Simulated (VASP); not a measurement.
# HC12 in VASP: single point with PBE+D3(BJ)

Aim: the single point of HC12 with PBE+D3(BJ).

Everything below comes from runs of VASP 6.6.1. Logs are shortened: lines on timing, memory, paths and dates and some standing lists are left out, and cuts for length are marked.

**1. The cell of the first run**

The cell holds a slab with vacuum, 13 atoms: a = 4.931 Å, b = 4.010 Å, c = 21.601 Å, α = 90.00°, β = 90.00°, γ = 90.00°.

**2. Single point, PBE+D3(BJ), collinear spin**

Input file INCAR:

```
SYSTEM = HC12
PREC = Accurate
ENCUT = 520
EDIFF = 1E-6
ISMEAR = 0
SIGMA = 0.05
LREAL = .False.
LASPH = .True.
NELM = 150
ALGO = Normal
ISIF = 2
LWAVE = .False.
LCHARG = .False.
ISPIN = 2
MAGMOM = 0 0 0 0 0 0 0 0 0 0 0 0 1
LORBIT = 11
LDIPOL = .True.
IDIPOL = 3
DIPOL = 0.5 0.5 0.300
GGA = PE
IVDW = 12
NBANDS = 40
KPAR = 4
```

Input file KPOINTS:

```
Automatic mesh
0
Gamma
  6 7 1
  0 0 0
```

Input file POSCAR:

```
HC12
1.0
    4.9311586502      0.0000000000      0.0000000000
    0.0000000000      4.0098697767      0.0000000000
    0.0000000000      0.0000000000     21.6014232414
C H
12 1
Direct
    0.2500000000      0.3776970832      0.1851729840
    0.7500000000      0.3776970832      0.1851729840
    0.0000000000      0.4720802753      0.2130426460
    0.5000000000      0.4720802753      0.2130426460
    0.0000000000      0.6609562027      0.2688143161
    0.5000000000      0.6609562027      0.2688143161
    0.2500000000      0.7503681903      0.2962457608
    0.7500000000      0.7503681903      0.2962457608
    0.2500000000      0.9412921293      0.3552728042
    0.7500000000      0.9412921293      0.3552728042
    0.0000000000      0.0234303656      0.3796705036
    0.5000000000      0.0234303656      0.3796705036
    0.1666666667      0.1900970322      0.5092915924
```

Potentials or basis: VASP PAW PBE potentials, release 64 (C, H).

Command:

```console
> cat potpaw_PBE.64/C/POTCAR potpaw_PBE.64/H/POTCAR > POTCAR
> mpirun -np 4 vasp_std > vasp.out
```

OUTCAR:

```text
SYSTEM = HC12
   PREC = Accurate
   ENCUT = 520
   EDIFF = 1E-6
   ISMEAR = 0
   LREAL = .False.
   LASPH = .True.
   NELM = 150
   ISIF = 2
   ISPIN = 2
   LORBIT = 11
   GGA = PE
   IVDW = 12
 IVDW          = 12

 ion  position               nearest neighbor table
   1  0.250  0.378  0.185-   3 1.42   4 1.42
   2  0.750  0.378  0.185-   3 1.42   4 1.42
   3  0.000  0.472  0.213-   5 1.42   2 1.42   1 1.42
   4  0.500  0.472  0.213-   6 1.42   2 1.42   1 1.42
   5  0.000  0.661  0.269-   7 1.41   8 1.41   3 1.42
   6  0.500  0.661  0.269-   7 1.41   8 1.41   4 1.42
   7  0.250  0.750  0.296-   5 1.41   6 1.41   9 1.49
   8  0.750  0.750  0.296-   5 1.41   6 1.41  10 1.49
   9  0.250  0.941  0.355-  11 1.38  12 1.38   7 1.49
  10  0.750  0.941  0.355-  11 1.38  12 1.38   8 1.49
  11  0.000  0.023  0.380-   9 1.38  10 1.38
  12  0.500  0.023  0.380-   9 1.38  10 1.38
  13  0.167  0.190  0.509-

  LATTYP: Found a simple orthorhombic cell.
 ALAT       =     4.0098697767
 B/A-ratio  =     1.2297553100
 C/A-ratio  =     5.3870635318

  Lattice vectors:

 A1 = (   0.0000000000,  -4.0098697767,   0.0000000000)
 A2 = (   4.9311586502,   0.0000000000,   0.0000000000)
 A3 = (   0.0000000000,   0.0000000000,  21.6014232414)

Analysis of symmetry for initial positions (statically):
=====================================================================
 Subroutine PRICEL returns:
 Original cell was already a primitive cell.

 Routine SETGRP: Setting up the symmetry group for a
 simple orthorhombic supercell.

 Subroutine GETGRP returns: Found  1 space group operations
 (whereof  1 operations were pure point group operations)
 out of a pool of  8 trial point group operations.

The static configuration has the point symmetry C_1 .

Analysis of symmetry for dynamics (positions and initial velocities):
=====================================================================
 Subroutine PRICEL returns:
 Original cell was already a primitive cell.

 Routine SETGRP: Setting up the symmetry group for a
 simple orthorhombic supercell.

 Subroutine GETGRP returns: Found  1 space group operations
 (whereof  1 operations were pure point group operations)
 out of a pool of  8 trial point group operations.

The dynamic configuration has the point symmetry C_1 .

Analysis of structural, dynamic, and magnetic symmetry:
=====================================================================
 Subroutine PRICEL returns:
 Original cell was already a primitive cell.

 Routine SETGRP: Setting up the symmetry group for a
 simple orthorhombic supercell.

 Subroutine GETGRP returns: Found  1 space group operations
 (whereof  1 operations were pure point group operations)
 out of a pool of  8 trial point group operations.

The overall configuration has the point symmetry C_1 .

 Subroutine INISYM returns: Found  1 space group operations
 (whereof  1 operations are pure point group operations),
 and found     1 'primitive' translations

----------------------------------------------------------------------------------------

                                     Primitive cell

  volume of cell :     427.1315

  direct lattice vectors                    reciprocal lattice vectors
     4.931158650  0.000000000  0.000000000     0.202792096  0.000000000  0.000000000
     0.000000000  4.009869777  0.000000000     0.000000000  0.249384657  0.000000000
     0.000000000  0.000000000 21.601423241     0.000000000  0.000000000  0.046293246

  length of vectors
     4.931158650  4.009869777 21.601423241     0.202792096  0.249384657  0.046293246

  position of ions in fractional coordinates (direct lattice)
     0.250000000  0.377697083  0.185172984
     0.750000000  0.377697083  0.185172984
     0.000000000  0.472080275  0.213042646
     0.500000000  0.472080275  0.213042646
     0.000000000  0.660956203  0.268814316
     0.500000000  0.660956203  0.268814316
     0.250000000  0.750368190  0.296245761
     0.750000000  0.750368190  0.296245761
     0.250000000  0.941292129  0.355272804
     0.750000000  0.941292129  0.355272804
     0.000000000  0.023430366  0.379670504
     0.500000000  0.023430366  0.379670504
     0.166666667  0.190097032  0.509291592

[... 94 lines left out ...]
   PSTRESS=    0.0 pullay stress
   NELECT =      49.0000    total number of electrons
   NUPDOWN=      -1.0000    fix difference up-down
   EMIN   =  10.00;   EMAX   =-10.00  energy-range for DOS
   EFERMI =   0.00;   METHOD = LEGACY
   ISMEAR =     0;   SIGMA  =   0.05  broadening in eV -4-tet -1-fermi 0-gaus
   EFERMI_NEDOS =   21; number of points for ismear=-14 and -15
   IALGO  =     38    algorithm
   IMIX   =      4    mixing-type and parameters
     AMIX     =   0.40;   BMIX     =  1.00
     AMIX_MAG =   1.60;   BMIX_MAG =  1.00
  volume/ion in A,a.u.               =      32.86       221.73
  Fermi-wavevector in a.u.,A,eV,Ry     =   0.795462  1.503206  8.609228  0.632760
  Thomas-Fermi vector in A             =   1.901795
   LORBIT       =     11    0 simple, 1 ext, 2 COOP (PROOUT), +10 PAW based schemes
   GGA     = PE    functional components
   LHFCALC =     F    Hartree Fock is set to
   AEXX    =    0.0000 exact exchange contribution
   IVDW    =    12    specifies the selected vdW correction
   LEPSILON=     F    determine dielectric tensor
   LRPA    =     F    only Hartree local field effects (RPA)
 spin polarized calculation
 Gauss-broadening in eV      SIGMA  =   0.05
  energy-cutoff  :      520.00
  volume of cell :      427.13
 maximum number of plane-waves:     11558
 NGX is ok and might be reduce to    40

 number of electron      49.0000006 magnetization       0.0726461

 dipolmoment           0.000000      0.000000     -0.000443 electrons x Angstroem

 number of electron      49.0000006 magnetization      -0.2843808

 dipolmoment           0.000000      0.000000      0.003498 electrons x Angstroem

 Free energy of the ion-electron system (eV)
  ---------------------------------------------------
  ext. energy  EPLUGINS =         0.00000000
  ---------------------------------------------------
  free energy    TOTEN  =       -99.53325546 eV

  energy without entropy =      -99.52384376  energy(sigma->0) =      -99.52854961

 E-fermi :  -3.0417     XC(G=0):  -3.5460

 val. band max:       -3.0421186847   @ k =   0.5000   0.0000   0.0000
 cond. band min:      -3.0395884275   @ k =   0.5000   0.2857   0.0000
 fundamental gap:      0.0025302571
 Fermi energy:        -3.0416633311

 spin component 1

 k-point     1 :       0.0000    0.0000    0.0000
  band No.  band energies     occupation
      1     -21.9527      1.00000
      2     -20.2058      1.00000
      3     -17.8421      1.00000
      4     -17.8307      1.00000
      5     -17.6369      1.00000
      6     -15.9377      1.00000
[... 847 lines left out ...]
     35       4.6349      0.00000
     36       4.8466      0.00000
 Fermi energy:        -3.0416633311

 spin component 2

 k-point     1 :       0.0000    0.0000    0.0000
  band No.  band energies     occupation
      1     -22.0256      1.00000
      2     -20.3535      1.00000
      3     -18.0012      1.00000
      4     -17.8614      1.00000
      5     -17.7124      1.00000
      6     -16.1722      1.00000
[... 847 lines left out ...]
     35       4.7820      0.00000
     36       5.0445      0.00000
 [bands above 36 left out]

------------------------ aborting loop because EDIFF is reached ----------------------------------------

 vacuum level on the upper side and lower side of the slab       (xc-potential included)         0.018        -0.014

 Edisp (eV)   -1.32098

 E8    (eV) :    -0.3914

  FORCE on cell =-STRESS in cart. coord.  units (eV):
  Direction    XX          YY          ZZ          XY          YZ          ZX
  --------------------------------------------------------------------------------------
  -------------------------------------------------------------------------------------
  Total      -0.23354    -0.20023    -0.16490    -0.05201     0.29808    -0.15672
  in kB      -0.87600    -0.75108    -0.61855    -0.19511     1.11812    -0.58788
  external pressure =       -0.75 kB  Pullay stress =        0.00 kB

 VOLUME and BASIS-vectors are now :
 -----------------------------------------------------------------------------
  energy-cutoff  :      520.00
  volume of cell :      427.13
      direct lattice vectors                 reciprocal lattice vectors
     4.931158650  0.000000000  0.000000000     0.202792096  0.000000000  0.000000000
     0.000000000  4.009869777  0.000000000     0.000000000  0.249384657  0.000000000
     0.000000000  0.000000000 21.601423241     0.000000000  0.000000000  0.046293246

 POSITION                                       TOTAL-FORCE (eV/Angst)
 -----------------------------------------------------------------------------------
      1.23279      1.51452      4.00000         0.021327      1.122692      1.850835
      3.69837      1.51452      4.00000        -0.038972      0.915788      1.585625
      0.00000      1.89298      4.60202        -0.168237     -1.783365     -3.055710
      2.46558      1.89298      4.60202         0.183453     -1.578583     -2.743235
      0.00000      2.65035      5.80677         0.008518      0.567495      1.142878
      2.46558      2.65035      5.80677         0.066690      0.520386      1.087845
      1.23279      3.00888      6.39933        -0.156080      0.200394      0.238117
      3.69837      3.00888      6.39933         0.086860      0.228418      0.277876
      1.23279      3.77446      7.67440         0.414939     -0.154087     -0.319626
      3.69837      3.77446      7.67440        -0.452007     -0.339948     -0.618628
      0.00000      0.09395      8.20142        -0.001992     -0.097656      0.085630
      2.46558      0.09395      8.20142         0.085579      0.438307      0.729578
      0.82186      0.76226     11.00142        -0.050079     -0.039842     -0.261185
 -----------------------------------------------------------------------------------
    total drift:                               -0.000047     -0.000041     -0.000343

  FREE ENERGIE OF THE ION-ELECTRON SYSTEM (eV)
  ---------------------------------------------------
  free  energy   TOTEN  =      -100.8542398148 eV

  energy  without entropy=     -100.8448281119  energy(sigma->0) =     -100.84953396

 vacuum level on the upper side and lower side of the slab         2.544         2.508

 total charge

# of ion       s       p       d       tot
------------------------------------------
    1        0.889   1.540   0.000   2.430
    2        0.892   1.543   0.000   2.435
    3        0.867   1.766   0.000   2.633
    4        0.865   1.769   0.000   2.634
    5        0.874   1.780   0.000   2.654
    6        0.868   1.788   0.000   2.656
    7        0.867   1.741   0.000   2.609
    8        0.865   1.746   0.000   2.612
    9        0.868   1.783   0.000   2.651
   10        0.869   1.783   0.000   2.652
   11        0.900   1.600   0.000   2.500
   12        0.904   1.616   0.000   2.519
   13        0.370   0.000   0.000   0.370
--------------------------------------------------
tot         10.898  20.455   0.000  31.353

 magnetization (x)

# of ion       s       p       d       tot
------------------------------------------
    1       -0.071  -0.371   0.000  -0.443
    2        0.057   0.277   0.000   0.334
    3       -0.000   0.003   0.000   0.003
    4       -0.001   0.002   0.000   0.001
    5        0.001   0.002   0.000   0.003
    6       -0.002  -0.008   0.000  -0.010
    7       -0.008  -0.024   0.000  -0.032
    8       -0.007  -0.053   0.000  -0.060
    9       -0.003   0.015   0.000   0.012
   10       -0.001   0.006   0.000   0.005
   11       -0.062  -0.409   0.000  -0.472
   12       -0.003  -0.034   0.000  -0.037
   13        0.365  -0.000   0.000   0.365
--------------------------------------------------
tot          0.263  -0.594   0.000  -0.331
```

Wall time 20 min (4 MPI ranks of Oxide Virtual Turin-like, shared host); peak memory 0.97 GiB.

Results:

```
Free energy                                           : -100.8542 eV
Largest force                                         : 3.542 eV/Å
Net moment                                            : -0.28 μB per cell
Site moments                                          : C -0.44, +0.33, +0.00, -0.01, -0.03, -0.06, +0.01, -0.47, -0.04 (each value once); H +0.36 μB
Valence electrons inside the program's atomic spheres : C 2.43, 2.44, 2.63, 2.65, 2.66, 2.61, 2.50, 2.52 (each value once); H 0.37
Dispersion energy per atom                            : -0.102 eV
```

Forces in eV/Å, atoms in the order of the input:
```
C    0.021  1.123  1.851
C   -0.039  0.916  1.586
C   -0.168 -1.783 -3.056
C    0.183 -1.579 -2.743
C    0.009  0.567  1.143
C    0.067  0.520  1.088
C   -0.156  0.200  0.238
C    0.087  0.228  0.278
C    0.415 -0.154 -0.320
C   -0.452 -0.340 -0.619
C   -0.002 -0.098  0.086
C    0.086  0.438  0.730
H   -0.050 -0.040 -0.261
```

Levels at points of the mesh, in eV from the Fermi level:
Spin up:
```csv
k point,band 22,band 23,band 24,band 25,band 26,band 27
"(0.00, 0.00, 0.00)",-1.77,-1.63,-0.21,0.15,0.69,0.92
"(0.50, 0.00, 0.00)",-2.22,-2.08,-1.52,0.00,0.31,0.85
```
Spin down:
```tsv
k point	band 21	band 22	band 23	band 24	band 25	band 26	band 27	band 28	band 29	band 30
(0.00, 0.00, 0.00)	-2.07	-1.80	-1.57	-0.25	0.34	0.38	0.47	1.97	2.21	3.00
(0.50, 0.00, 0.00)	-2.48	-2.25	-1.84	-1.49	-0.05	0.24	2.44	2.73	3.58	5.14
```
